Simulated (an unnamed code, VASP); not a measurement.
## Two plane-wave programs on AlN

```xyz
8
Lattice="4.4025 0.0000 0.0000 0.0000 -4.4025 0.0000 0.0000 0.0000 -4.4025" Properties=species:S:1:pos:R:3 pbc="T T T"
Al   -0.3564    0.0000    0.3564
Al    2.2013   -2.2013    0.0000
Al    2.2013    0.0000   -2.2013
Al    0.0000   -2.2013   -2.2013
N     3.3019   -3.3019   -3.3019
N     1.1006   -1.1006   -3.3019
N     1.1006   -3.3019   -1.1006
N     3.3019   -1.1006   -1.1006
```

Alike in both runs: task single point; functional PBE; k mesh 6 × 6 × 6; occupations gaussian, width 0.05 eV; no spin polarisation.

|  | VASP | unnamed code |
| --- | --- | --- |
| version | VASP 6.6.1 | unnamed code |
| potentials or method | VASP PAW PBE potentials, release 64 (Al, N) | scalar-relativistic, plane waves, PAW |
| plane-wave cutoff (eV) | 520 | 420 |
| valence electrons in the cell | 32 | 32 |

The unnamed code gave:

* gap on the k mesh at the Fermi level (eV): 0.85
* least direct gap on the mesh (eV): 0.93
* pressure (GPa): 9.4
* traceless stress, the component that is largest in VASP (GPa): -9.90
* rms of the force components (eV/Å): 3.969

Which values does VASP return?

gap on the k mesh at the Fermi level (eV): 0.84; least direct gap on the mesh (eV): 0.92; pressure (GPa): 9.3; traceless stress, the component that is largest in VASP (GPa): -9.97; rms of the force components (eV/Å): 3.984.

Atom by atom the forces differ by 0.017 eV/Å (rms over components). The functional is the same, so the differences come from potentials, cutoffs and numerics.

Run times:

- unnamed code: 14 s of wall time on 2 threads of an Arm Neoverse N1, started by `dft run input.yaml --threads 2 --pin off --max-ram 4096MiB --backend cpu --events-out ev --progress --plain --runs-dir out`.

Each time is that of a single run on a host shared with other jobs, which can slow it. A time includes anything else that the run computed. The unnamed code was a development build. These times show the scale of the cost.
